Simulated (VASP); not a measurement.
# In2GaAs3 (R-3m) in VASP: a series of runs

The runs below take In2GaAs3 through single point, relaxation of cell and atoms, with PBE.

All numbers are computed with VASP 6.6.1; they aren't measurements. Logs are shortened: lines on timing, memory, paths and dates and some standing lists are left out, and cuts for length are marked.

**1. The cell of the first run**

The structure is trigonal, space group R-3m (No. 166). Conventional cell: a = 5.701 Å, b = 5.701 Å, c = 16.549 Å, α = 90.00°, β = 90.00°, γ = 120.00°. Within 3.9 Å of In (site symmetry 3m) lie 3 As at 2.95 Å and 1 Ga at 3.07 Å and 3 In at 3.35 Å. Within 3.8 Å of Ga (site symmetry -3m) lie 6 As at 2.85 Å and 2 In at 3.07 Å. As (site symmetry 2/m) has 4 As at 2.85 Å and 2 Ga at 2.85 Å and 2 In at 2.95 Å within 3.8 Å.

The cell was generated, and may not be a known phase.

**2. Single point, PBE**

Contents of INCAR:

```
PREC = Accurate
ENCUT = 500
EDIFF = 1E-6
ISMEAR = 0
SIGMA = 0.1
LREAL = False
LASPH = True
NELM = 120
ALGO = Normal
ISIF = 2
LWAVE = False
LCHARG = True
GGA = PE
LELF = True
LVHAR = True
NBANDS = 36
GGA_COMPAT = False
```

Contents of KPOINTS:

```
regular mesh
0
Gamma
  6 6 6
```

Contents of POSCAR:

```
In2GaAs3
1.0
    2.8503492866      1.6456499279      5.5162674439
   -2.8503492866      1.6456499279      5.5162674439
    0.0000000000     -3.2912998558      5.5162674439
In Ga As
2 1 3
Direct
    0.8146857673      0.8146857673      0.8146857673
    0.1853142327      0.1853142327      0.1853142327
    0.0000000000      0.0000000000      0.0000000000
    0.5000000000      0.5000000000      0.0000000000
    0.0000000000      0.5000000000      0.5000000000
    0.5000000000      0.0000000000      0.5000000000
```

Potentials or basis: VASP PAW PBE potentials, release 64 (In_d, Ga_d, As).

Command:

```sh
> cat potpaw_PBE.64/In_d/POTCAR potpaw_PBE.64/Ga_d/POTCAR potpaw_PBE.64/As/POTCAR > POTCAR
> mpirun -np 1 vasp_std > vasp.out
```

OUTCAR:

```text
PREC = Accurate
   ENCUT = 500
   EDIFF = 1E-6
   ISMEAR = 0
   LREAL = False
   LASPH = True
   NELM = 120
   ISIF = 2
   GGA = PE

 ion  position               nearest neighbor table
   1  0.815  0.815  0.815-   4 2.95   5 2.95   6 2.95   3 3.07   2 3.35   2 3.35   2 3.35
   2  0.185  0.185  0.185-   4 2.95   5 2.95   6 2.95   3 3.07   1 3.35   1 3.35   1 3.35
   3  0.000  0.000  0.000-   5 2.85   6 2.85   5 2.85   6 2.85   4 2.85   4 2.85   1 3.07   2 3.07

   4  0.500  0.500  0.000-   5 2.85   6 2.85   6 2.85   5 2.85   3 2.85   3 2.85   1 2.95   2 2.95

   5  0.000  0.500  0.500-   3 2.85   4 2.85   3 2.85   4 2.85   6 2.85   6 2.85   1 2.95   2 2.95

   6  0.500  0.000  0.500-   3 2.85   4 2.85   4 2.85   3 2.85   5 2.85   5 2.85   1 2.95   2 2.95

  LATTYP: Found a trigonal (rhomboedric) cell.
 ALAT       =     6.4235396203
 COS(alpha) =     0.6061985180

  Lattice vectors:

 A1 = (   2.8503492866,   1.6456499279,   5.5162674439)
 A2 = (  -2.8503492866,   1.6456499279,   5.5162674439)
 A3 = (   0.0000000000,  -3.2912998558,   5.5162674439)

Analysis of symmetry for initial positions (statically):
=====================================================================
 Subroutine PRICEL returns:
 Original cell was already a primitive cell.

 Routine SETGRP: Setting up the symmetry group for a
 trigonal (rhombohedral) supercell.

 Subroutine GETGRP returns: Found 12 space group operations
 (whereof 12 operations were pure point group operations)
 out of a pool of 12 trial point group operations.

The static configuration has the point symmetry D_3d.

Analysis of symmetry for dynamics (positions and initial velocities):
=====================================================================
 Subroutine PRICEL returns:
 Original cell was already a primitive cell.

 Routine SETGRP: Setting up the symmetry group for a
 trigonal (rhombohedral) supercell.

 Subroutine GETGRP returns: Found 12 space group operations
 (whereof 12 operations were pure point group operations)
 out of a pool of 12 trial point group operations.

The dynamic configuration has the point symmetry D_3d.

 Subroutine INISYM returns: Found 12 space group operations
 (whereof 12 operations are pure point group operations),
 and found     1 'primitive' translations

----------------------------------------------------------------------------------------

                                     Primitive cell

  volume of cell :     155.2502

  direct lattice vectors                    reciprocal lattice vectors
     2.850349287  1.645649928  5.516267444     0.175417098  0.101277109  0.060427334
    -2.850349287  1.645649928  5.516267444    -0.175417098  0.101277109  0.060427334
     0.000000000 -3.291299856  5.516267444     0.000000000 -0.202554217  0.060427334

  length of vectors
     6.423539620  6.423539620  6.423539620     0.211375669  0.211375669  0.211375669

  position of ions in fractional coordinates (direct lattice)
     0.814685767  0.814685767  0.814685767
     0.185314233  0.185314233  0.185314233
     0.000000000  0.000000000  0.000000000
     0.500000000  0.500000000  1.000000000
     1.000000000  0.500000000  0.500000000
     0.500000000  1.000000000  0.500000000

  ion indices of the primitive-cell ions
   primitive index   ion index
                 1           1
                 2           2
                 3           3
                 4           4
                 5           5
                 6           6

----------------------------------------------------------------------------------------

 KPOINTS: regular mesh

Automatic generation of k-mesh.
 Grid dimensions read from file:
 generate k-points for:    6    6    6

 Generating k-lattice:

  Cartesian coordinates                     Fractional coordinates (reciprocal lattice)
     0.029236183  0.016879518  0.010071222     0.166666667 -0.000000000  0.000000000
    -0.029236183  0.016879518  0.010071222    -0.000000000  0.166666667  0.000000000
     0.000000000 -0.033759036  0.010071222     0.000000000  0.000000000  0.166666667

  Length of vectors
     0.035229278  0.035229278  0.035229278

  Shift w.r.t. Gamma in fractional coordinates (k-lattice)
     0.000000000  0.000000000  0.000000000

 Subroutine IBZKPT returns following result:
 ===========================================

 Found     32 irreducible k-points:

 Following reciprocal coordinates:
            Coordinates               Weight
  0.000000  0.000000  0.000000      1.000000
  0.166667  0.000000 -0.000000      6.000000
  0.333333  0.000000 -0.000000      6.000000
  0.500000 -0.000000  0.000000      3.000000
  0.166667  0.166667 -0.000000      6.000000
  0.333333  0.166667 -0.000000     12.000000
[... 16 lines left out ...]
  0.500000  0.500000  0.166667      6.000000
 -0.333333  0.500000  0.166667     12.000000
 [... further k-points ...]
   k-points           NKPTS =     32   k-points in BZ     NKDIM =     32   number of bands    NBANDS=     36
   number of dos      NEDOS =    301   number of ions     NIONS =      6
   total plane-waves  NPLWV = 110592
   dimension x,y,z NGX =    48 NGY =   48 NGZ =   48
   dimension x,y,z NGXF=    96 NGYF=   96 NGZF=   96
   ions per type =               2   1   3
   NGX,Y,Z   is equivalent  to a cutoff of  12.42, 12.42, 12.42 a.u.
   NGXF,Y,Z  is equivalent  to a cutoff of  24.85, 24.85, 24.85 a.u.
 SYSTEM =  unknown system
   PREC   = accura    normal or accurate (medium, high low for compatibility)
   ISTART =      0    job   : 0-new  1-cont  2-samecut
   ICHARG =      2    charge: 1-file 2-atom 10-const
   ISPIN  =      1    spin polarized calculation?
   LNONCOLLINEAR =      F non collinear calculations
   LSORBIT =      F    spin-orbit coupling
   LASPH  =      T    aspherical Exc in radial PAW
   ENCUT  =  500.0 eV  36.75 Ry    6.06 a.u.  11.71 11.71 11.71*2*pi/ulx,y,z
   NELM   =    120;   NELMIN=  2; NELMDL= -5     # of ELM steps
   EDIFF  = 0.1E-05   stopping-criterion for ELM
   LREAL  =      F    real-space projection
   EDIFFG = 0.1E-04   stopping-criterion for IOM
   NSW    =      0    number of steps for IOM
   IBRION =     -1    ionic relax: 0-MD 1-quasi-New 2-CG
   NFREE  =      0    steps in history (QN), initial steepest desc. (CG)
   ISIF   =      2    stress and relaxation
   ISYM   =      2    0-nonsym 1-usesym 2-fastsym
   POTIM  = 0.5000    time-step for ionic-motion
   TEBEG  =    0.0;   TEEND  =   0.0 temperature during run
   PSTRESS=    0.0 pullay stress
   NELECT =      54.0000    total number of electrons
   NUPDOWN=      -1.0000    fix difference up-down
   EMIN   =  10.00;   EMAX   =-10.00  energy-range for DOS
   EFERMI =   0.00;   METHOD = LEGACY
   ISMEAR =     0;   SIGMA  =   0.10  broadening in eV -4-tet -1-fermi 0-gaus
   EFERMI_NEDOS =   21; number of points for ismear=-14 and -15
   IALGO  =     38    algorithm
   IMIX   =      4    mixing-type and parameters
     AMIX     =   0.40;   BMIX     =  1.00
     AMIX_MAG =   1.60;   BMIX_MAG =  1.00
  volume/ion in A,a.u.               =      25.88       174.61
  Fermi-wavevector in a.u.,A,eV,Ry     =   1.151318  2.175676 18.034981  1.325534
  Thomas-Fermi vector in A             =   2.287977
   LORBIT       =      0    0 simple, 1 ext, 2 COOP (PROOUT), +10 PAW based schemes
   GGA     = PE    functional components
   LHFCALC =     F    Hartree Fock is set to
   AEXX    =    0.0000 exact exchange contribution
   IVDW    =     0    specifies the selected vdW correction
   LEPSILON=     F    determine dielectric tensor
   LRPA    =     F    only Hartree local field effects (RPA)
 non-spin polarized calculation
 Gauss-broadening in eV      SIGMA  =   0.10
  energy-cutoff  :      500.00
  volume of cell :      155.25
 maximum number of plane-waves:      3957
   NGX = 23   NGY = 23   NGZ = 23

 number of electron      54.0000001 magnetization

 Free energy of the ion-electron system (eV)
  ---------------------------------------------------
  ext. energy  EPLUGINS =         0.00000000
  ---------------------------------------------------
  free energy    TOTEN  =       -20.91529093 eV

  energy without entropy =      -20.90826926  energy(sigma->0) =      -20.91178010

 E-fermi :   4.8316     XC(G=0):  -9.4471

 val. band max:        4.7386947132   @ k =   0.5000   0.5000   0.3333
 cond. band min:       4.8756337237   @ k =   0.5000   0.3333  -0.0000
 fundamental gap:      0.1369390105
 Fermi energy:         4.8315911745

 k-point     1 :       0.0000    0.0000    0.0000
  band No.  band energies     occupation
      1     -10.3786      2.00000
      2     -10.3427      2.00000
      3     -10.3427      2.00000
      4     -10.3139      2.00000
      5     -10.3139      2.00000
      6      -9.7678      2.00000
[... 28 lines left out ...]
     35      10.6295      0.00000
     36      10.6301      0.00000

 k-point     2 :       0.1667    0.0000   -0.0000
  band No.  band energies     occupation
      1     -10.3749      2.00000
      2     -10.3430      2.00000
      3     -10.3398      2.00000
      4     -10.3147      2.00000
      5     -10.3139      2.00000
      6      -9.7573      2.00000
[... 28 lines left out ...]
     35       9.9726      0.00000
     36      10.6062      0.00000

 k-point     3 :       0.3333    0.0000   -0.0000
  band No.  band energies     occupation
      1     -10.3689      2.00000
      2     -10.3436      2.00000
      3     -10.3339      2.00000
      4     -10.3161      2.00000
      5     -10.3138      2.00000
      6      -9.7410      2.00000
[... 28 lines left out ...]
     35       9.3522      0.00000
     36      10.4186      0.00000
[... 742 lines left out ...]
 k-point    23 :       0.5000    0.5000    0.1667
  band No.  band energies     occupation
      1     -10.3809      2.00000
      2     -10.3425      2.00000
      3     -10.3340      2.00000
      4     -10.3166      2.00000
      5     -10.3153      2.00000
      6      -9.7249      2.00000
[... 28 lines left out ...]
     35       9.5934      0.00000
     36       9.6596      0.00000

 k-point    24 :      -0.3333    0.5000    0.1667
  band No.  band energies     occupation
      1     -10.3741      2.00000
      2     -10.3414      2.00000
      3     -10.3330      2.00000
      4     -10.3166      2.00000
      5     -10.3154      2.00000
      6      -9.7433      2.00000
[... 28 lines left out ...]
     35       9.1405      0.00000
     36       9.7290      0.00000

 [... further k-points ...]
[... 5 lines left out ...]
  --------------------------------------------------------------------------------------
  -------------------------------------------------------------------------------------
  Total        0.0097711      0.0097711      0.1811161      0.0000000     -0.0000000      0.0000000
  in kB        0.1008370      0.1008370      1.8691132      0.0000000     -0.0000000      0.0000000
  external PRESSURE =       0.6902624 kB  Pullay stress =       0.0000000 kB

 VOLUME and BASIS-vectors are now :
 -----------------------------------------------------------------------------
  energy-cutoff  :      500.00
  volume of cell :      155.25
      direct lattice vectors                 reciprocal lattice vectors
     2.850349287  1.645649928  5.516267444     0.175417098  0.101277109  0.060427334
    -2.850349287  1.645649928  5.516267444    -0.175417098  0.101277109  0.060427334
     0.000000000 -3.291299856  5.516267444     0.000000000 -0.202554217  0.060427334

 POSITION                                       TOTAL-FORCE (eV/Angst)
 -----------------------------------------------------------------------------------
      0.00000      0.00000     13.48207        -0.000000     -0.000000      0.001747
      0.00000      0.00000      3.06673        -0.000000     -0.000000     -0.001747
      0.00000      0.00000      0.00000        -0.000000     -0.000000     -0.000000
      0.00000      1.64565      5.51627        -0.000000     -0.000000     -0.000000
     -1.42517     -0.82282      5.51627         0.000000     -0.000000      0.000000
      1.42517     -0.82282      5.51627         0.000000      0.000000     -0.000000
 -----------------------------------------------------------------------------------
    total drift:                                0.000000     -0.000000      0.000000

  FREE ENERGIE OF THE ION-ELECTRON SYSTEM (eV)
  ---------------------------------------------------
  free  energy   TOTEN  =       -20.9152909348 eV

  energy  without entropy=      -20.9082692569  energy(sigma->0) =      -20.91178010
```

Wall time 6.2 min (1 thread of Intel Xeon 8259CL, shared host); peak memory 0.41 GiB.

What came out:

| Property | Result |
| --- | --- |
| Free energy | -20.9153 eV |
| Pressure | 0.1 GPa |
| Band gap on the k mesh | zero (bands 27 and 28 overlap by 1.09 eV) |

Caveat: spin-orbit coupling is left out, which moves the levels of the heavy elements.

**3. Relaxation of cell and atoms, PBE**

This run uses another cell than the first one, of 26.46 Å³/atom.

Contents of INCAR:

```
SYSTEM = In2GaAs3
  PREC = Accurate
  ENCUT = 500
  EDIFF = 1E-7
  ISMEAR = 0
  SIGMA = 0.1
  LREAL = .FALSE.
  LASPH = .TRUE.
  NELM = 120
  ALGO = Normal
  ISIF = 3
  LWAVE = .FALSE.
  LCHARG = .FALSE.
  GGA = PE
  IBRION = 2
  NSW = 90
  EDIFFG = -0.04
  GGA_COMPAT = .FALSE.
  NELMIN = 4
```

Contents of KPOINTS:

```
Automatic mesh
0
G
  6 6 6
  0 0 0
```

Contents of POSCAR:

```
In2GaAs3
1.0
    2.8839360068      1.6650412298      5.5093122653
   -2.8839360068      1.6650412298      5.5093122653
    0.0000000000     -3.3300824597      5.5093122653
In Ga As
2 1 3
Direct
    0.8158497318      0.8158497318      0.8158497318
    0.1841502682      0.1841502682      0.1841502682
    0.0000000000      0.0000000000      0.0000000000
    0.5000000000      0.5000000000      0.0000000000
    0.0000000000      0.5000000000      0.5000000000
    0.5000000000      0.0000000000      0.5000000000
```

Potentials or basis: VASP PAW PBE potentials, release 64 (In_d, Ga_d, As).

Command:

```sh
> cat potpaw_PBE.64/In_d/POTCAR potpaw_PBE.64/Ga_d/POTCAR potpaw_PBE.64/As/POTCAR > POTCAR
> mpirun -np 1 vasp_std > vasp.out
```

It took 17 min on 1 thread of Intel Xeon 8259CL, shared host; peak memory 0.44 GiB.

The run converged. Its results:

```
Free energy                           : -20.9148 eV
Relaxed volume                        : 25.82 Å³/atom
Relaxed cell                          : a = 6.407 Å, b = 6.407 Å, c = 6.407 Å, α = 52.87°, β = 52.87°, γ = 52.87°
Space group after relaxing (to 0.1 Å) : R-3m (No. 166)
Energy gained by relaxing             : 2.8 meV/atom
Ionic steps                           : 4
Pressure after relaxing               : 0.1 GPa
Largest force after relaxing          : 0.031 eV/Å
Band gap on the k mesh                : zero (bands 27 and 28 overlap by 1.09 eV)
```

Forces on the atoms (eV/Å):
```
In   0.000  0.000 -0.031
In   0.000  0.000  0.031
Ga   0.000  0.000  0.000
As   0.000  0.000  0.000
As   0.000  0.000  0.000
As   0.000  0.000  0.000
```

Stress tensor (GPa, compression positive):
```
-0.02  0.00  0.00
 0.00 -0.02  0.00
 0.00  0.00  0.19
```

The path:
```csv
step,energy change (eV),largest force (eV/Å),pressure (GPa),volume (Å³)
1,0.0000,0.1220,-1.11,158.73
2,-0.0164,0.0223,0.12,154.57
3,-0.0164,0.0271,0.06,154.75
4,-0.0169,0.0313,0.05,154.90
```

Final structure:
```
In Ga As
1.0
     2.85239    1.64683    5.49597
    -2.85239    1.64683    5.49597
     0.00000   -3.29365    5.49597
In Ga As
2 1 3
Direct
  0.81542 0.81542 0.81542
  0.18458 0.18458 0.18458
  0.00000 0.00000 0.00000
  0.50000 0.50000 0.00000
  0.00000 0.50000 0.50000
  0.50000 0.00000 0.50000
```

Levels at points of the mesh, in eV from the Fermi level:
```tsv
k point	band 25	band 26	band 27	band 28	band 29	band 30
(0.00, 0.00, 0.00)	-1.95	-0.88	-0.88	0.33	0.33	2.80
(0.50, 0.00, 0.00)	-2.19	-1.65	-0.91	-0.80	0.74	1.12
(0.50, 0.50, 0.00)	-1.06	-0.55	-0.44	-0.39	0.46	0.79
(0.50, 0.50, 0.50)	-1.11	-1.03	-1.03	2.12	2.39	2.55
```

Caveat: spin-orbit coupling is left out, which moves the levels of the heavy elements.

The gap in the log of VASP goes by the Fermi energy; the results here count the filled bands.